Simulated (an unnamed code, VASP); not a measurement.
Two plane-wave programs on SiO3

File INCAR:

```
SYSTEM = SiO3
ALGO = Normal
EDIFF = 1E-6
ENCUT = 600
GGA = PE
GGA_COMPAT = .FALSE.
ISIF = 2
ISMEAR = 0
LASPH = .TRUE.
LCHARG = .TRUE.
LELF = .TRUE.
LREAL = .FALSE.
LVHAR = .TRUE.
LWAVE = .FALSE.
NBANDS = 32
NELM = 120
PREC = Accurate
SIGMA = 0.1
```

File KPOINTS:

```
k-points
0
G
  6 4 4
  0 0 0
```

The input POSCAR:

```
SiO3
1.0
    3.7897892312      0.0000000000      0.0000000000
    0.0000000000      4.7141065769      0.0000000000
    0.0000000000      0.0000000000      3.9880460499
Si O
2 6
Direct
    0.0000000000      0.0000000000      0.6700000000
    0.5000000000      0.5000000000      0.3300000000
    0.0000000000      0.2500000000      0.1670000000
    0.0000000000      0.7500000000      0.1670000000
    0.5000000000      0.7500000000      0.8330000000
    0.5000000000      0.2500000000      0.8330000000
    0.5000000000      0.0000000000      0.3300000000
    0.0000000000      0.5000000000      0.6700000000
```

Input for the unnamed code:

```yaml
crystal:
  lattice:
    - [3.7897892312, 0.0, 0.0]
    - [0.0, 4.7141065769, 0.0]
    - [0.0, 0.0, 3.9880460499]
  atoms:
    - { symbol: Si, position: [0.0, 0.0, 0.67] }
    - { symbol: Si, position: [0.5, 0.5, 0.33] }
    - { symbol: O, position: [0.0, 0.25, 0.167] }
    - { symbol: O, position: [0.0, 0.75, 0.167] }
    - { symbol: O, position: [0.5, 0.75, 0.833] }
    - { symbol: O, position: [0.5, 0.25, 0.833] }
    - { symbol: O, position: [0.5, 0.0, 0.33] }
    - { symbol: O, position: [0.0, 0.5, 0.67] }
basis:
  ecutwfc: 420
kpoints:
  mp_grid: { grid: [6, 4, 4] }
hamiltonian:
  xc: pbe
scf:
  occupations: { method: gaussian, width: 0.1 }
  lower_state_search: "off"
output:
  forces: true
  stress: true
  eigenvalues: true
```

Alike in both runs: task single point; functional PBE; k mesh 6 × 4 × 4; occupations gaussian, width 0.1 eV; no spin polarisation.

```csv
,VASP,unnamed code
version,VASP 6.6.1,unnamed code
potentials or method,"VASP PAW PBE potentials, release 64 (Si, O)","scalar-relativistic, plane waves, PAW"
plane-wave cutoff (eV),600,420
valence electrons in the cell,44,44
```

The unnamed code gave:

* gap on the k mesh at the Fermi level (eV): none
* pressure (GPa): -17.6
* traceless stress, the component that is largest in VASP (GPa): 5.58
* rms of the force components (eV/Å): 0.723

Q: What did VASP give for the same quantities?

A: gap on the k mesh at the Fermi level (eV): none; pressure (GPa): -17.7; traceless stress, the component that is largest in VASP (GPa): 5.54; rms of the force components (eV/Å): 0.720.

Atom by atom the forces differ by 0.005 eV/Å (rms over components). A gap of «none» marks a metal or a gap that the smearing closes.

The k mesh is coarse, so the values compare programs but aren't converged.

Run times:

- unnamed code: 2 s of wall time on 1 thread of an Intel Xeon 6975P-C (Granite Rapids), started by `dft run input.yaml --threads 1 --pin off --max-ram 2560MiB --backend cpu --events-out ev --progress --plain --runs-dir out`.

Each run was timed once on a shared host, so it is rough. A time includes anything else that the run computed. The unnamed code was a development build. These times show the scale of the cost.
